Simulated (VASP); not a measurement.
Set up this calculation in VASP 6.6.1, as the native input.

- Task: single point
- Functional: LDA
- Potentials or basis: VASP PAW LDA potentials, release 64 (Sn_d)
- Cutoff: 500 eV
- k mesh: 6 × 6 × 6
- Occupations: methfessel-paxton, width 0.05 eV
- Spin: no spin polarisation
- Dipole correction: no
- Further INCAR settings: ALGO = Normal; EDIFF = 1e-06; NBANDS = 21

The structure of Sn lies in POSCAR:

```
Sn
1.0
    0.0000000000      3.2379165351      3.2379165351
    3.2379165351      0.0000000000      3.2379165351
    3.2379165351      3.2379165351      0.0000000000
Sn
2
Direct
    0.0000000000      0.0000000000      0.0000000000
    0.2500000000      0.2500000000      0.2500000000
```

This isn't the form of Sn at room conditions, which is tetragonal (white tin).

These files were run (other wordings do the same):

INCAR

```
SYSTEM = Sn
PREC     = Accurate       ! precision mode
ENCUT    = 500            ! plane-wave cutoff, eV
EDIFF    = 1E-6           ! SCF threshold, eV
ISMEAR   = 1              ! smearing method
SIGMA    = 0.05           ! smearing width, eV
LREAL    = .False.        ! projectors in reciprocal space
LASPH    = .True.         ! aspherical terms in the spheres
NELM     = 120            ! most SCF steps
ALGO     = Normal         ! electronic algorithm
ISIF     = 2              ! what is computed and relaxed
LWAVE    = .False.        ! write WAVECAR
LCHARG   = .True.         ! write CHGCAR
GGA      = CA             ! functional
LELF     = .True.         ! ELF
LVHAR    = .True.       
NBANDS   = 21             ! bands
GGA_COMPAT= .False.
```

KPOINTS

```
regular mesh
0
Gamma
  6 6 6
  0 0 0
```

Potentials or basis: VASP PAW LDA potentials, release 64 (Sn_d).

Command:

```sh
$ cat potpaw_LDA.64/Sn_d/POTCAR > POTCAR
$ mpirun -np 1 vasp_std > vasp.out
```

Results of the run:

The pressure is 0.0 GPa. The band gap on the k mesh is zero (bands 14 and 15 overlap by 0.18 eV).

Caveat: spin-orbit coupling is left out, which moves the levels of the heavy elements.

Wall time 17 s on 1 thread of Intel(R) Xeon(R) Processor (Emerald Rapids), with other jobs on the host, peak memory 0.17 GiB.
